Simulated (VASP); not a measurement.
# HfO2 (v.b) (Fm-3m) in VASP: relaxation of cell and atoms with PBE

Aim: the relaxation of cell and atoms of HfO2 (v.b) with PBE.

All numbers are computed with VASP 6.6.1; they aren't measurements. Logs are shortened: lines on timing, memory, paths and dates and some standing lists are left out, and cuts for length are marked.

### 1 The cell of the first run

The structure is cubic, space group Fm-3m (No. 225). The conventional cell has a = 5.097 Å, b = 5.097 Å, c = 5.097 Å, α = 90.00°, β = 90.00°, γ = 90.00°. Hf (site symmetry m-3m) has 8 O at 2.21 Å within 2.9 Å. Within 2.9 Å of O (site symmetry -43m) lie 4 Hf at 2.21 Å and 6 O at 2.55 Å.

### 2 Relaxation of cell and atoms, PBE

INCAR

```
SYSTEM = HfO2
  PREC = Accurate
  ENCUT = 600
  EDIFF = 1E-7
  ISMEAR = 0
  SIGMA = 0.02
  LREAL = .FALSE.
  LASPH = .TRUE.
  NELM = 120
  ALGO = Normal
  ISIF = 3
  LWAVE = .FALSE.
  LCHARG = .FALSE.
  GGA = PE
  IBRION = 2
  NSW = 100
  EDIFFG = -0.002
  GGA_COMPAT = .FALSE.
  NELMIN = 4
```

KPOINTS

```
Automatic mesh
0
G
  8 8 8
  0 0 0
```

POSCAR

```
HfO2
1.0
    0.0000000000      2.5482641019      2.5482641019
    2.5482641019      0.0000000000      2.5482641019
    2.5482641019      2.5482641019      0.0000000000
Hf O
1 2
Direct
    0.0000000000      0.0000000000      0.0000000000
    0.2500000000      0.2500000000      0.2500000000
    0.7500000000      0.7500000000      0.7500000000
```

Potentials or basis: VASP PAW PBE potentials, release 64 (Hf_pv, O).

Run with:

```sh
> cat potpaw_PBE.64/Hf_pv/POTCAR potpaw_PBE.64/O/POTCAR > POTCAR
> mpirun -np 1 vasp_std > vasp.out
```

OUTCAR:

```text
SYSTEM = HfO2
   PREC = Accurate
   ENCUT = 600
   EDIFF = 1E-7
   ISMEAR = 0
   LREAL = .FALSE.
   LASPH = .TRUE.
   NELM = 120
   ISIF = 3
   GGA = PE
   IBRION = 2
   NSW = 100
   EDIFFG = -0.002
   NELMIN = 4

 ion  position               nearest neighbor table
   1  0.000  0.000  0.000-   3 2.21   3 2.21   3 2.21   2 2.21   3 2.21   2 2.21   2 2.21   2 2.21

   2  0.250  0.250  0.250-   1 2.21   1 2.21   1 2.21   1 2.21
   3  0.750  0.750  0.750-   1 2.21   1 2.21   1 2.21   1 2.21

  LATTYP: Found a face centered cubic cell.
 ALAT       =     5.0965282038

  Lattice vectors:

 A1 = (   0.0000000000,   2.5482641019,   2.5482641019)
 A2 = (   2.5482641019,   0.0000000000,   2.5482641019)
 A3 = (   2.5482641019,   2.5482641019,   0.0000000000)

Analysis of symmetry for initial positions (statically):
=====================================================================
 Subroutine PRICEL returns:
 Original cell was already a primitive cell.

 Routine SETGRP: Setting up the symmetry group for a
 face centered cubic supercell.

 Subroutine GETGRP returns: Found 48 space group operations
 (whereof 48 operations were pure point group operations)
 out of a pool of 48 trial point group operations.

The static configuration has the point symmetry O_h .

Analysis of symmetry for dynamics (positions and initial velocities):
=====================================================================
 Subroutine PRICEL returns:
 Original cell was already a primitive cell.

 Routine SETGRP: Setting up the symmetry group for a
 face centered cubic supercell.

 Subroutine GETGRP returns: Found 48 space group operations
 (whereof 48 operations were pure point group operations)
 out of a pool of 48 trial point group operations.

The dynamic configuration has the point symmetry O_h .

 Subroutine INISYM returns: Found 48 space group operations
 (whereof 48 operations are pure point group operations),
 and found     1 'primitive' translations

----------------------------------------------------------------------------------------

                                     Primitive cell

  volume of cell :      33.0951

  direct lattice vectors                    reciprocal lattice vectors
     0.000000000  2.548264102  2.548264102    -0.196212002  0.196212002  0.196212002
     2.548264102  0.000000000  2.548264102     0.196212002 -0.196212002  0.196212002
     2.548264102  2.548264102  0.000000000     0.196212002  0.196212002 -0.196212002

  length of vectors
     3.603789653  3.603789653  3.603789653     0.339849156  0.339849156  0.339849156

  position of ions in fractional coordinates (direct lattice)
     0.000000000  0.000000000  0.000000000
     0.250000000  0.250000000  0.250000000
     0.750000000  0.750000000  0.750000000

  ion indices of the primitive-cell ions
   primitive index   ion index
                 1           1
                 2           2
                 3           3

----------------------------------------------------------------------------------------

 KPOINTS: Automatic mesh

Automatic generation of k-mesh.
 Grid dimensions read from file:
 generate k-points for:    8    8    8

 Generating k-lattice:

  Cartesian coordinates                     Fractional coordinates (reciprocal lattice)
    -0.024526500  0.024526500  0.024526500     0.125000000  0.000000000  0.000000000
     0.024526500 -0.024526500  0.024526500     0.000000000  0.125000000  0.000000000
     0.024526500  0.024526500 -0.024526500     0.000000000  0.000000000  0.125000000

  Length of vectors
     0.042481144  0.042481144  0.042481144

  Shift w.r.t. Gamma in fractional coordinates (k-lattice)
     0.000000000  0.000000000  0.000000000

 Subroutine IBZKPT returns following result:
 ===========================================

 Found     29 irreducible k-points:

 Following reciprocal coordinates:
            Coordinates               Weight
  0.000000  0.000000  0.000000      1.000000
  0.125000  0.000000  0.000000      8.000000
  0.250000  0.000000  0.000000      8.000000
  0.375000  0.000000  0.000000      8.000000
  0.500000  0.000000  0.000000      4.000000
  0.125000  0.125000  0.000000      6.000000
[... 16 lines left out ...]
  0.500000  0.250000  0.125000     48.000000
 -0.375000  0.250000  0.125000     24.000000
 [... further k-points ...]
   k-points           NKPTS =     29   k-points in BZ     NKDIM =     29   number of bands    NBANDS=     15
   number of dos      NEDOS =    301   number of ions     NIONS =      3
   total plane-waves  NPLWV =  27000
   dimension x,y,z NGX =    30 NGY =   30 NGZ =   30
   dimension x,y,z NGXF=    60 NGYF=   60 NGZF=   60
   ions per type =               1   2
   NGX,Y,Z   is equivalent  to a cutoff of  13.84, 13.84, 13.84 a.u.
   NGXF,Y,Z  is equivalent  to a cutoff of  27.68, 27.68, 27.68 a.u.
 SYSTEM =  HfO2
   PREC   = accura    normal or accurate (medium, high low for compatibility)
   ISTART =      0    job   : 0-new  1-cont  2-samecut
   ICHARG =      2    charge: 1-file 2-atom 10-const
   ISPIN  =      1    spin polarized calculation?
   LNONCOLLINEAR =      F non collinear calculations
   LSORBIT =      F    spin-orbit coupling
   LASPH  =      T    aspherical Exc in radial PAW
   ENCUT  =  600.0 eV  44.10 Ry    6.64 a.u.   7.20  7.20  7.20*2*pi/ulx,y,z
   NELM   =    120;   NELMIN=  4; NELMDL= -5     # of ELM steps
   EDIFF  = 0.1E-06   stopping-criterion for ELM
   LREAL  =      F    real-space projection
   EDIFFG = -.2E-02   stopping-criterion for IOM
   NSW    =    100    number of steps for IOM
   IBRION =      2    ionic relax: 0-MD 1-quasi-New 2-CG
   NFREE  =      1    steps in history (QN), initial steepest desc. (CG)
   ISIF   =      3    stress and relaxation
   ISYM   =      2    0-nonsym 1-usesym 2-fastsym
   POTIM  = 0.5000    time-step for ionic-motion
   TEBEG  =    0.0;   TEEND  =   0.0 temperature during run
   PSTRESS=    0.0 pullay stress
   NELECT =      22.0000    total number of electrons
   NUPDOWN=      -1.0000    fix difference up-down
   EMIN   =  10.00;   EMAX   =-10.00  energy-range for DOS
   EFERMI =   0.00;   METHOD = LEGACY
   ISMEAR =     0;   SIGMA  =   0.02  broadening in eV -4-tet -1-fermi 0-gaus
   EFERMI_NEDOS =   21; number of points for ismear=-14 and -15
   IALGO  =     38    algorithm
   IMIX   =      4    mixing-type and parameters
     AMIX     =   0.40;   BMIX     =  1.00
     AMIX_MAG =   1.60;   BMIX_MAG =  1.00
  volume/ion in A,a.u.               =      11.03        74.45
  Fermi-wavevector in a.u.,A,eV,Ry     =   1.428767  2.699977 27.774579  2.041374
  Thomas-Fermi vector in A             =   2.548793
   LORBIT       =      0    0 simple, 1 ext, 2 COOP (PROOUT), +10 PAW based schemes
   GGA     = PE    functional components
   LHFCALC =     F    Hartree Fock is set to
   AEXX    =    0.0000 exact exchange contribution
   IVDW    =     0    specifies the selected vdW correction
   LEPSILON=     F    determine dielectric tensor
   LRPA    =     F    only Hartree local field effects (RPA)
 conjugate gradient relaxation of ions
 non-spin polarized calculation
 Gauss-broadening in eV      SIGMA  =   0.02
  energy-cutoff  :      600.00
  volume of cell :       33.10
 maximum number of plane-waves:      1124
 NGX is ok and might be reduce to    30
   NGX = 15   NGY = 15   NGZ = 15

--------------------------------------- Ionic step        1  -------------------------------------------

 number of electron      21.9999994 magnetization

 Free energy of the ion-electron system (eV)
  ---------------------------------------------------
  ext. energy  EPLUGINS =         0.00000000
  ---------------------------------------------------
  free energy    TOTEN  =       -30.24908448 eV

  energy without entropy =      -30.24908448  energy(sigma->0) =      -30.24908448

------------------------ aborting loop because EDIFF is reached ----------------------------------------

  FORCE on cell =-STRESS in cart. coord.  units (eV):
  Direction    XX          YY          ZZ          XY          YZ          ZX
  --------------------------------------------------------------------------------------
  -------------------------------------------------------------------------------------
  Total       -0.7693026     -0.7693026     -0.7693026      0.0000000      0.0000000     -0.0000000
  in kB      -37.2429867    -37.2429867    -37.2429867      0.0000000      0.0000000     -0.0000000
  external PRESSURE =     -37.2429867 kB  Pullay stress =       0.0000000 kB

 VOLUME and BASIS-vectors are now :
 -----------------------------------------------------------------------------
  energy-cutoff  :      600.00
  volume of cell :       33.10
      direct lattice vectors                 reciprocal lattice vectors
     0.000000000  2.548264102  2.548264102    -0.196212002  0.196212002  0.196212002
     2.548264102  0.000000000  2.548264102     0.196212002 -0.196212002  0.196212002
     2.548264102  2.548264102  0.000000000     0.196212002  0.196212002 -0.196212002
[... 38 lines left out ...]
 POSITION                                       TOTAL-FORCE (eV/Angst)
 -----------------------------------------------------------------------------------
      2.51674      0.00000      2.51674         0.000000      0.000000      0.000000
      1.25837      1.25837      1.25837        -0.000000     -0.000000     -0.000000
      3.77511      3.77511      3.77511         0.000000     -0.000000      0.000000
 -----------------------------------------------------------------------------------
    total drift:                                0.000000     -0.000000      0.000000

  FREE ENERGIE OF THE ION-ELECTRON SYSTEM (eV)
  ---------------------------------------------------
  free  energy   TOTEN  =       -30.2423501128 eV

  energy  without entropy=      -30.2423501128  energy(sigma->0) =      -30.24235011

--------------------------------------- Ionic step        3  -------------------------------------------

 number of electron      21.9999997 magnetization

 Free energy of the ion-electron system (eV)
  ---------------------------------------------------
  ext. energy  EPLUGINS =         0.00000000
  ---------------------------------------------------
  free energy    TOTEN  =       -30.25500887 eV

  energy without entropy =      -30.25500887  energy(sigma->0) =      -30.25500887

 E-fermi :   4.4113     XC(G=0): -11.8358

 val. band max:        4.2731983937   @ k =   0.5000   0.5000   0.0000
 cond. band min:       8.0752236793   @ k =   0.5000   0.5000   0.0000
 fundamental gap:      3.8020252856
 Fermi energy:         4.4113088507

 k-point     1 :       0.0000    0.0000    0.0000
  band No.  band energies     occupation
      1     -25.4146      2.00000
      2     -25.4146      2.00000
      3     -25.4146      2.00000
      4     -14.4550      2.00000
      5     -11.4254      2.00000
      6      -1.0660      2.00000
      7      -1.0660      2.00000
      8      -1.0660      2.00000
      9       3.6669      2.00000
     10       3.6669      2.00000
     11       3.6669      2.00000
     12       8.1548      0.00000
     13       8.1548      0.00000
     14      10.1084      0.00000
     15      14.6901      0.00000
[... 397 lines left out ...]
 k-point    24 :      -0.3750    0.2500    0.1250
  band No.  band energies     occupation
      1     -25.7866      2.00000
      2     -25.5880      2.00000
      3     -25.4918      2.00000
      4     -12.8657      2.00000
      5     -12.3154      2.00000
      6      -0.5505      2.00000
      7      -0.2018      2.00000
      8       0.7598      2.00000
      9       2.0543      2.00000
     10       2.9215      2.00000
     11       3.0244      2.00000
     12       8.8772      0.00000
     13       9.2794      0.00000
     14      11.2690      0.00000
     15      12.3628      0.00000

 [... further k-points ...]
[... 5 lines left out ...]
  --------------------------------------------------------------------------------------
  -------------------------------------------------------------------------------------
  Total       -0.0034785     -0.0034785     -0.0034785      0.0000000     -0.0000000     -0.0000000
  in kB       -0.1709838     -0.1709838     -0.1709838      0.0000000     -0.0000000     -0.0000000
  external PRESSURE =      -0.1709838 kB  Pullay stress =       0.0000000 kB

 VOLUME and BASIS-vectors are now :
 -----------------------------------------------------------------------------
  energy-cutoff  :      600.00
  volume of cell :       32.60
      direct lattice vectors                 reciprocal lattice vectors
     0.000000000  2.535366943  2.535366943    -0.197210112  0.197210112  0.197210112
     2.535366943  0.000000000  2.535366943     0.197210112 -0.197210112  0.197210112
     2.535366943  2.535366943 -0.000000000     0.197210112  0.197210112 -0.197210112

 POSITION                                       TOTAL-FORCE (eV/Angst)
 -----------------------------------------------------------------------------------
      0.00000      0.00000      0.00000        -0.000000     -0.000000     -0.000000
      1.26768      1.26768      1.26768        -0.000000      0.000000      0.000000
      3.80305      3.80305      3.80305         0.000000      0.000000     -0.000000
 -----------------------------------------------------------------------------------
    total drift:                                0.000000     -0.000000      0.000000

  FREE ENERGIE OF THE ION-ELECTRON SYSTEM (eV)
  ---------------------------------------------------
  free  energy   TOTEN  =       -30.2550088696 eV

  energy  without entropy=      -30.2550088696  energy(sigma->0) =      -30.25500887

 reached required accuracy - stopping structural energy minimisation
```

Wall time 52 s (1 thread of Intel Xeon 6975P-C, shared host); peak memory 0.18 GiB.

What came out:

- Free energy: -30.2550 eV
- Relaxed volume: 10.87 Å³/atom
- Relaxed cell: a = 3.586 Å, b = 3.586 Å, c = 3.586 Å, α = 60.00°, β = 60.00°, γ = 60.00°
- Space group after relaxing (to 0.05 Å): Fm-3m (No. 225)
- Energy gained by relaxing: 2.0 meV/atom
- Ionic steps: 3
- Pressure after relaxing: 0.0 GPa
- Band gap on the k mesh: 3.80 eV, direct

The path:
```csv
step,energy change (eV),largest force (eV/Å),pressure (GPa),volume (Å³)
1,0.0000,0.0000,-3.72,33.10
2,0.0067,0.0000,5.83,31.88
3,-0.0059,0.0000,-0.02,32.60
```

Final structure:
```yaml
crystal:
  lattice:
    - [0.00000, 2.53537, 2.53537]
    - [2.53537, 0.00000, 2.53537]
    - [2.53537, 2.53537, 0.00000]
  atoms:
    - { symbol: Hf, position: [0.00000, 0.00000, 0.00000] }
    - { symbol: O, position: [0.25000, 0.25000, 0.25000] }
    - { symbol: O, position: [0.75000, 0.75000, 0.75000] }
```

Levels at points of the mesh, in eV from the valence-band top:
| k point | band 8 | band 9 | band 10 | band 11 | band 12 | band 13 | band 14 | band 15 |
| --- | --- | --- | --- | --- | --- | --- | --- | --- |
| (0.00, 0.00, 0.00) | -5.34 | -0.61 | -0.61 | -0.61 | 3.88 | 3.88 | 5.84 | 10.42 |
| (0.50, 0.00, 0.00) | -3.04 | -2.73 | -1.83 | -1.83 | 4.61 | 4.61 | 6.98 | 9.07 |
| (0.50, 0.50, 0.00) | -3.46 | -1.53 | -1.53 | 0.00 | 3.80 | 5.50 | 6.63 | 8.16 |

Caveat: spin-orbit coupling is left out, which moves the levels of the heavy elements. As with any semilocal functional, this PBE gap is likely too small.
